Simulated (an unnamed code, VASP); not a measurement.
**Two plane-wave programs on Hg**

```
CELL_PARAMETERS angstrom
-1.77715 1.77715 1.77715
1.77715 -1.77715 1.77715
1.77715 1.77715 -1.77715
ATOMIC_POSITIONS crystal
Hg 0.00000 0.00000 0.00000
```

Alike in both runs: task single point; functional LDA; k mesh 14 × 14 × 14; occupations fermi-dirac, width 0.1 eV; no spin polarisation.

|  | VASP | unnamed code |
| --- | --- | --- |
| version | VASP 6.6.1 | unnamed code |
| potentials or method | VASP PAW LDA potentials, release 64 (Hg) | plane waves (420 eV) with PAW, scalar-relativistic |
| plane-wave cutoff (eV) | 520 | 420 |
| valence electrons in the cell | 12 | 20 |

The unnamed code gave:

| Item | Value |
| --- | --- |
| pressure (GPa) | 0.1 |

Question: What did VASP give for the same quantities?

Answer: Pressure (GPa): 0.7.

The unnamed code warns that its potentials were made for another functional, while VASP's fit it. LDA's correlation is that of Perdew and Zunger in VASP and of Perdew and Wang (1992) in the unnamed code. VASP's potentials hold 12 valence electrons a cell and the unnamed code's 20, so a difference there can come from the potentials and not from the codes.

Spin-orbit coupling is off throughout.

How long it took:

|  | VASP | unnamed code |
| --- | --- | --- |
| wall time | not given | 1.2 s |
| run on | 1 core | 2 threads |
| processor | AMD EPYC 9R45 (Zen 5) | Arm Neoverse V2 |
| launch command | `mpirun -np 1 vasp_std > vasp.out` | not recorded |

Each run was timed once on a host shared with other jobs, which can slow it. A run may also have computed things that aren't shown. The unnamed code was a development build.
